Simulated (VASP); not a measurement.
# Mn (Fd-3m) in VASP: further runs

Mn is run at these levels: r2SCAN; tasks: single point.

Everything below comes from runs of VASP 6.6.1. Logs are shortened: lines on timing, memory, paths and dates and some standing lists are left out, and cuts for length are marked.

### Step 1. The cell of the first run

The structure is cubic, space group Fd-3m (No. 227). The conventional cell has a = 4.895 Å, b = 4.895 Å, c = 4.895 Å, α = 90.00°, β = 90.00°, γ = 90.00°. Mn (site symmetry -43m) has 4 Mn at 2.12 Å within 2.8 Å.

### Step 2. Single point, r2SCAN

File POSCAR:

```
Mn
1.0
    0.0000000000      2.4475242823      2.4475242823
    2.4475242823      0.0000000000      2.4475242823
    2.4475242823      2.4475242823      0.0000000000
Mn
2
Direct
    0.1250000000      0.1250000000      0.1250000000
    0.8750000000      0.8750000000      0.8750000000
```

File INCAR.step1:

```
ALGO = Normal
EDIFF = 1E-4
ENCUT = 520
GGA = PE
ISMEAR = -1
LASPH = T
LCHARG = F
LREAL = F
LWAVE = T
NBANDS = 20
NELM = 100
PREC = Accurate
SIGMA = 0.1
```

File INCAR.step2:

```
ALGO = Normal
EDIFF = 1E-6
ENCUT = 520
ISIF = 2
ISMEAR = -1
ISTART = 1
LASPH = T
LCHARG = F
LMIXTAU = T
LREAL = F
LWAVE = F
METAGGA = R2SCAN
NBANDS = 20
NELM = 100
PREC = Accurate
SIGMA = 0.1
```

File KPOINTS:

```
k-points
0
Gamma
  13 13 13
```

Potentials or basis: VASP PAW PBE potentials, release 64 (Mn_pv).

On the command line:

```
$ cat potpaw_PBE.64/Mn_pv/POTCAR > POTCAR
$ cp INCAR.step1 INCAR
$ mpirun -np 1 vasp_std > vasp.out
$ cp INCAR.step2 INCAR
$ mpirun -np 1 vasp_std > vasp.out
```

OUTCAR:

```text
EDIFF = 1E-6
   ENCUT = 520
   ISIF = 2
   ISMEAR = -1
   ISTART = 1
   LASPH = T
   LREAL = F
   METAGGA = R2SCAN
   NELM = 100
   PREC = Accurate

 ion  position               nearest neighbor table
   1  0.125  0.125  0.125-   2 2.12   2 2.12   2 2.12   2 2.12
   2  0.875  0.875  0.875-   1 2.12   1 2.12   1 2.12   1 2.12

  LATTYP: Found a face centered cubic cell.
 ALAT       =     4.8950485646

  Lattice vectors:

 A1 = (   0.0000000000,   2.4475242823,   2.4475242823)
 A2 = (   2.4475242823,   0.0000000000,   2.4475242823)
 A3 = (   2.4475242823,   2.4475242823,   0.0000000000)

Analysis of symmetry for initial positions (statically):
=====================================================================
 Subroutine PRICEL returns:
 Original cell was already a primitive cell.

 Routine SETGRP: Setting up the symmetry group for a
 face centered cubic supercell.

 Subroutine GETGRP returns: Found 48 space group operations
 (whereof 12 operations were pure point group operations)
 out of a pool of 48 trial point group operations.

The static configuration has the point symmetry D_3d.
 The point group associated with its full space group is O_h .

Analysis of symmetry for dynamics (positions and initial velocities):
=====================================================================
 Subroutine PRICEL returns:
 Original cell was already a primitive cell.

 Routine SETGRP: Setting up the symmetry group for a
 face centered cubic supercell.

 Subroutine GETGRP returns: Found 48 space group operations
 (whereof 12 operations were pure point group operations)
 out of a pool of 48 trial point group operations.

The dynamic configuration has the point symmetry D_3d.
 The point group associated with its full space group is O_h .

 Subroutine INISYM returns: Found 48 space group operations
 (whereof 12 operations are pure point group operations),
 and found     1 'primitive' translations

----------------------------------------------------------------------------------------

                                     Primitive cell

  volume of cell :      29.3232

  direct lattice vectors                    reciprocal lattice vectors
     0.000000000  2.447524282  2.447524282    -0.204288065  0.204288065  0.204288065
     2.447524282  0.000000000  2.447524282     0.204288065 -0.204288065  0.204288065
     2.447524282  2.447524282  0.000000000     0.204288065  0.204288065 -0.204288065

  length of vectors
     3.461322034  3.461322034  3.461322034     0.353837308  0.353837308  0.353837308

  position of ions in fractional coordinates (direct lattice)
     0.125000000  0.125000000  0.125000000
     0.875000000  0.875000000  0.875000000

  ion indices of the primitive-cell ions
   primitive index   ion index
                 1           1
                 2           2

----------------------------------------------------------------------------------------

 KPOINTS: k-points

Automatic generation of k-mesh.
 Grid dimensions read from file:
 generate k-points for:   13   13   13

 Generating k-lattice:

  Cartesian coordinates                     Fractional coordinates (reciprocal lattice)
    -0.015714467  0.015714467  0.015714467     0.076923077  0.000000000  0.000000000
     0.015714467 -0.015714467  0.015714467     0.000000000  0.076923077  0.000000000
     0.015714467  0.015714467 -0.015714467     0.000000000  0.000000000  0.076923077

  Length of vectors
     0.027218254  0.027218254  0.027218254

  Shift w.r.t. Gamma in fractional coordinates (k-lattice)
     0.000000000  0.000000000  0.000000000

 Subroutine IBZKPT returns following result:
 ===========================================

 Found     84 irreducible k-points:

 Following reciprocal coordinates:
            Coordinates               Weight
  0.000000  0.000000  0.000000      1.000000
  0.076923  0.000000  0.000000      8.000000
  0.153846  0.000000  0.000000      8.000000
  0.230769  0.000000  0.000000      8.000000
  0.307692  0.000000  0.000000      8.000000
  0.384615  0.000000  0.000000      8.000000
[... 16 lines left out ...]
  0.384615  0.153846  0.000000     24.000000
  0.461538  0.153846  0.000000     24.000000
 [... further k-points ...]
   k-points           NKPTS =     84   k-points in BZ     NKDIM =     84   number of bands    NBANDS=     20
   number of dos      NEDOS =    301   number of ions     NIONS =      2
   total plane-waves  NPLWV =  21952
   dimension x,y,z NGX =    28 NGY =   28 NGZ =   28
   dimension x,y,z NGXF=    56 NGYF=   56 NGZF=   56
   ions per type =               2
   NGX,Y,Z   is equivalent  to a cutoff of  13.45, 13.45, 13.45 a.u.
   NGXF,Y,Z  is equivalent  to a cutoff of  26.90, 26.90, 26.90 a.u.
 SYSTEM =  unknown system
   PREC   = accura    normal or accurate (medium, high low for compatibility)
   ISTART =      1    job   : 0-new  1-cont  2-samecut
   ICHARG =      0    charge: 1-file 2-atom 10-const
   ISPIN  =      1    spin polarized calculation?
   LNONCOLLINEAR =      F non collinear calculations
   LSORBIT =      F    spin-orbit coupling
   LASPH  =      T    aspherical Exc in radial PAW
   ENCUT  =  520.0 eV  38.22 Ry    6.18 a.u.   6.44  6.44  6.44*2*pi/ulx,y,z
   NELM   =    100;   NELMIN=  2; NELMDL=  0     # of ELM steps
   EDIFF  = 0.1E-05   stopping-criterion for ELM
   LREAL  =      F    real-space projection
   EDIFFG = 0.1E-04   stopping-criterion for IOM
   NSW    =      0    number of steps for IOM
   IBRION =     -1    ionic relax: 0-MD 1-quasi-New 2-CG
   NFREE  =      0    steps in history (QN), initial steepest desc. (CG)
   ISIF   =      2    stress and relaxation
   ISYM   =      2    0-nonsym 1-usesym 2-fastsym
   POTIM  = 0.5000    time-step for ionic-motion
   TEBEG  =    0.0;   TEEND  =   0.0 temperature during run
   PSTRESS=    0.0 pullay stress
   NELECT =      26.0000    total number of electrons
   NUPDOWN=      -1.0000    fix difference up-down
   EMIN   =  10.00;   EMAX   =-10.00  energy-range for DOS
   EFERMI =   0.00;   METHOD = LEGACY
   ISMEAR =    -1;   SIGMA  =   0.10  broadening in eV -4-tet -1-fermi 0-gaus
   EFERMI_NEDOS =   21; number of points for ismear=-14 and -15
   IALGO  =     38    algorithm
   IMIX   =      4    mixing-type and parameters
     AMIX     =   0.40;   BMIX     =  1.00
     AMIX_MAG =   1.60;   BMIX_MAG =  1.00
  volume/ion in A,a.u.               =      14.66        98.94
  Fermi-wavevector in a.u.,A,eV,Ry     =   1.572759  2.972084 33.654989  2.473572
  Thomas-Fermi vector in A             =   2.674145
   LORBIT       =      0    0 simple, 1 ext, 2 COOP (PROOUT), +10 PAW based schemes
   METAGGA = R2SCAN    functional components
   LHFCALC =     F    Hartree Fock is set to
   AEXX    =    0.0000 exact exchange contribution
   IVDW    =     0    specifies the selected vdW correction
   LEPSILON=     F    determine dielectric tensor
   LRPA    =     F    only Hartree local field effects (RPA)
 non-spin polarized calculation
  energy-cutoff  :      520.00
  volume of cell :       29.32
 maximum number of plane-waves:       809
 NGX is ok and might be reduce to    28
   NGX = 13   NGY = 13   NGZ = 13

 number of electron      25.9999995 magnetization

 Free energy of the ion-electron system (eV)
  ---------------------------------------------------
  ext. energy  EPLUGINS =         0.00000000
  ---------------------------------------------------
  free energy    TOTEN  =       -25.81090660 eV

  energy without entropy =      -25.76137747  energy(sigma->0) =      -25.78614203

 E-fermi :   6.3522     XC(G=0): -12.8323

 val. band max:        6.2768410458   @ k =  -0.1538   0.0769   0.0000
 cond. band min:       6.3680143669   @ k =   0.1538   0.0769   0.0000
 fundamental gap:      0.0911733211
 Fermi energy:         6.3522153399

 k-point     1 :       0.0000    0.0000    0.0000
  band No.  band energies     occupation
      1     -43.3883      2.00000
      2     -43.3883      2.00000
      3     -43.3882      2.00000
      4     -42.5579      2.00000
      5     -42.5579      2.00000
      6     -42.5578      2.00000
[... 12 lines left out ...]
     19      21.7361      0.00000
     20      21.7361      0.00000

 k-point     2 :       0.0769    0.0000    0.0000
  band No.  band energies     occupation
      1     -43.3944      2.00000
      2     -43.3943      2.00000
      3     -43.3880      2.00000
      4     -42.5595      2.00000
      5     -42.5518      2.00000
      6     -42.5517      2.00000
[... 12 lines left out ...]
     19      21.0243      0.00000
     20      21.0244      0.00000

 k-point     3 :       0.1538    0.0000    0.0000
  band No.  band energies     occupation
      1     -43.4109      2.00000
      2     -43.4108      2.00000
      3     -43.3874      2.00000
      4     -42.5638      2.00000
      5     -42.5352      2.00000
      6     -42.5351      2.00000
[... 12 lines left out ...]
     19      20.2393      0.00000
     20      20.2394      0.00000

 k-point     4 :       0.2308    0.0000    0.0000
  band No.  band energies     occupation
      1     -43.4331      2.00000
      2     -43.4330      2.00000
      3     -43.3868      2.00000
      4     -42.5694      2.00000
      5     -42.5128      2.00000
      6     -42.5127      2.00000
[... 12 lines left out ...]
     19      19.5629      0.00000
     20      19.5630      0.00000

 k-point     5 :       0.3077    0.0000    0.0000
  band No.  band energies     occupation
      1     -43.4555      2.00000
      2     -43.4554      2.00000
      3     -43.3868      2.00000
      4     -42.5748      2.00000
      5     -42.4902      2.00000
      6     -42.4901      2.00000
[... 12 lines left out ...]
     19      19.0100      0.00000
     20      19.0101      0.00000
[... 353 lines left out ...]
      6     -42.4863      2.00000
[... 12 lines left out ...]
     19      17.2503      0.00000
     20      19.2916      0.00000

 k-point    22 :       0.3077    0.1538    0.0000
  band No.  band energies     occupation
      1     -43.4881      2.00000
      2     -43.4817      2.00000
      3     -43.3046      2.00000
      4     -42.6534      2.00000
      5     -42.4642      2.00000
      6     -42.4606      2.00000
[... 12 lines left out ...]
     19      16.6461      0.00000
     20      18.2749      0.00000

 k-point    23 :       0.3846    0.1538    0.0000
  band No.  band energies     occupation
      1     -43.5158      2.00000
      2     -43.4984      2.00000
      3     -43.2898      2.00000
      4     -42.6701      2.00000
      5     -42.4473      2.00000
      6     -42.4354      2.00000
[... 12 lines left out ...]
     19      16.3268      0.00000
     20      17.2112      0.00000

 k-point    24 :       0.4615    0.1538    0.0000
  band No.  band energies     occupation
      1     -43.5385      2.00000
      2     -43.5065      2.00000
      3     -43.2804      2.00000
      4     -42.6806      2.00000
      5     -42.4390      2.00000
      6     -42.4148      2.00000
[... 12 lines left out ...]
     19      16.3095      0.00000
     20      16.3441      0.00000

 [... further k-points ...]
[... 5 lines left out ...]
  --------------------------------------------------------------------------------------
  -------------------------------------------------------------------------------------
  Total        0.1650308      0.1650308      0.1650308     -0.0000000      0.0000000     -0.0000000
  in kB        9.0170523      9.0170523      9.0170523     -0.0000000      0.0000000     -0.0000000
  external PRESSURE =       9.0170523 kB  Pullay stress =       0.0000000 kB

 VOLUME and BASIS-vectors are now :
 -----------------------------------------------------------------------------
  energy-cutoff  :      520.00
  volume of cell :       29.32
      direct lattice vectors                 reciprocal lattice vectors
     0.000000000  2.447524282  2.447524282    -0.204288065  0.204288065  0.204288065
     2.447524282  0.000000000  2.447524282     0.204288065 -0.204288065  0.204288065
     2.447524282  2.447524282  0.000000000     0.204288065  0.204288065 -0.204288065

 POSITION                                       TOTAL-FORCE (eV/Angst)
 -----------------------------------------------------------------------------------
      0.61188      0.61188      0.61188        -0.000000     -0.000000     -0.000000
      4.28317      4.28317      4.28317         0.000000      0.000000      0.000000
 -----------------------------------------------------------------------------------
    total drift:                                0.000000      0.000000     -0.000000

  FREE ENERGIE OF THE ION-ELECTRON SYSTEM (eV)
  ---------------------------------------------------
  free  energy   TOTEN  =       -25.8109065986 eV

  energy  without entropy=      -25.7613774661  energy(sigma->0) =      -25.78614203
```

Wall time 6.3 min (1 thread of AMD EPYC 7R13, shared host); peak memory 0.16 GiB.

Results:

```yaml
Free_energy: -25.8109 eV
Pressure: 0.9 GPa
Band_gap_on_the_k_mesh: zero (band 13 reaches 6.82 eV, above the bottom of band 14 at 6.22 eV)
```

Caveat: the PAW data sets were made with another functional, which shifts forces and pressure a little; the run has no spin polarisation.

### Step 3. Single point, r2SCAN (volume scaled by 1.04)

File POSCAR:

```
Mn
1.0
    0.0000000000      2.4797322427      2.4797322427
    2.4797322427      0.0000000000      2.4797322427
    2.4797322427      2.4797322427      0.0000000000
Mn
2
Direct
    0.1250000000      0.1250000000      0.1250000000
    0.8750000000      0.8750000000      0.8750000000
```

File INCAR.step1:

```
  ALGO = Normal
  EDIFF = 1E-4
  ENCUT = 520
  GGA = PE
  ISMEAR = -1
  LASPH = T
  LCHARG = F
  LREAL = F
  LWAVE = T
  NBANDS = 20
  NELM = 80
  PREC = Accurate
  SIGMA = 0.1
```

File INCAR.step2:

```
  ALGO = Normal
  EDIFF = 1E-6
  ENCUT = 520
  ISIF = 2
  ISMEAR = -1
  ISTART = 1
  LASPH = T
  LCHARG = T
  LELF = T
  LMIXTAU = T
  LREAL = F
  LVHAR = T
  LWAVE = F
  METAGGA = R2SCAN
  NBANDS = 20
  NELM = 80
  PREC = Accurate
  SIGMA = 0.1
```

KPOINTS is that of step 2.

Potentials or basis: VASP PAW PBE potentials, release 64 (Mn_pv).

On the command line:

```
$ cat potpaw_PBE.64/Mn_pv/POTCAR > POTCAR
$ cp INCAR.step1 INCAR
$ mpirun -np 1 vasp_std > vasp.out
$ cp INCAR.step2 INCAR
$ mpirun -np 1 vasp_std > vasp.out
```

Wall time 6.5 min (1 thread of AMD EPYC 7R13, shared host); peak memory 0.16 GiB.

The run converged. Its results:

```
Free energy            : -25.7955 eV
Pressure               : -5.0 GPa
Band gap on the k mesh : zero (band 13 reaches 6.38 eV, above the bottom of band 14 at 5.80 eV)
```

Levels at points of the mesh, in eV from the Fermi level:
```
           k point  band 11  band 12  band 13  band 14  band 15  band 16
(0.00, 0.00, 0.00)    -1.90    -1.90     0.44     0.44     0.44     2.40
```

Caveat: the PAW data sets were made with another functional, which shifts forces and pressure a little; the run has no spin polarisation. Spin polarisation is off, so any magnetic state and its effect on volume and gap are missing.

[end of part 1 of 2]
